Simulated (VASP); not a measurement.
Cu5Au:

```
CELL_PARAMETERS angstrom
0.00000 0.00000 -4.22857
-3.86717 -2.23271 0.00000
0.00000 4.46542 0.00000
ATOMIC_POSITIONS crystal
Cu 0.75000 0.66667 0.66667
Cu 0.75000 0.00000 0.33333
Cu 0.75000 0.33333 0.00000
Cu 0.25000 0.33333 0.33333
Cu 0.25000 0.66667 0.00000
Au 0.25000 0.00000 0.66667
```

```yaml
Program: VASP 6.6.1
Task: relaxation of cell and atoms
Functional: PBEsol
Potentials_or_basis: VASP PAW PBE potentials, release 64 (Cu, Au)
Cutoff: 600 eV
k_mesh: 8 × 12 × 12
Occupations: gaussian, width 0.1 eV
Spin: no spin polarisation
```

At the start: pressure 3.8 GPa; volume 12.17 Å³/atom.

**Question.** Where does the relaxation end?

**Answer.** Over 10 steps the energy falls by 9.0 meV/atom and the volume is 12.41 Å³/atom (+2.0 %); space group P-62m (No. 189, to 0.1 Å) before and after.

Step by step:
| step | energy change (eV) | largest force (eV/Å) | pressure (GPa) | volume (Å³) |
| --- | --- | --- | --- | --- |
| 1 | 0.0000 | 0.4545 | 3.84 | 73.02 |
| 2 | -0.0241 | 0.2027 | -3.32 | 76.15 |
| 3 | -0.0334 | 0.2825 | -1.01 | 75.05 |
| 4 | -0.0456 | 0.1687 | -0.52 | 74.77 |
| 5 | -0.0519 | 0.0415 | 0.66 | 74.21 |
| 6 | -0.0526 | 0.0109 | 0.38 | 74.35 |
| 7 | -0.0538 | 0.0096 | -0.46 | 74.65 |
| 8 | -0.0538 | 0.0043 | -0.33 | 74.61 |
| 9 | -0.0541 | 0.0079 | 0.16 | 74.39 |
| 10 | -0.0542 | 0.0017 | 0.00 | 74.46 |

Final structure:
```xyz
6
Lattice="0.0000 0.0000 -4.2372 -3.9011 -2.2523 0.0000 0.0000 4.5046 0.0000" Properties=species:S:1:pos:R:3 pbc="T T T"
Cu   -2.5477    1.5322   -3.1779
Cu    0.0000    1.4403   -3.1779
Cu   -1.3535   -0.7201   -3.1779
Cu   -1.3004    0.7508   -1.0593
Cu   -2.6008   -1.5015   -1.0593
Au    0.0000    3.0031   -1.0593
```

Caveat: the PAW data sets were made with another functional, which shifts forces and pressure a little.

The PBEsol cell relaxation behind this (6 atoms in its input) took 26 min of wall time on one MPI rank of Intel Xeon Platinum 8559C (Emerald Rapids). Command: `mpirun -np 1 vasp_std > vasp.out`. The host was shared, so the time is rough.
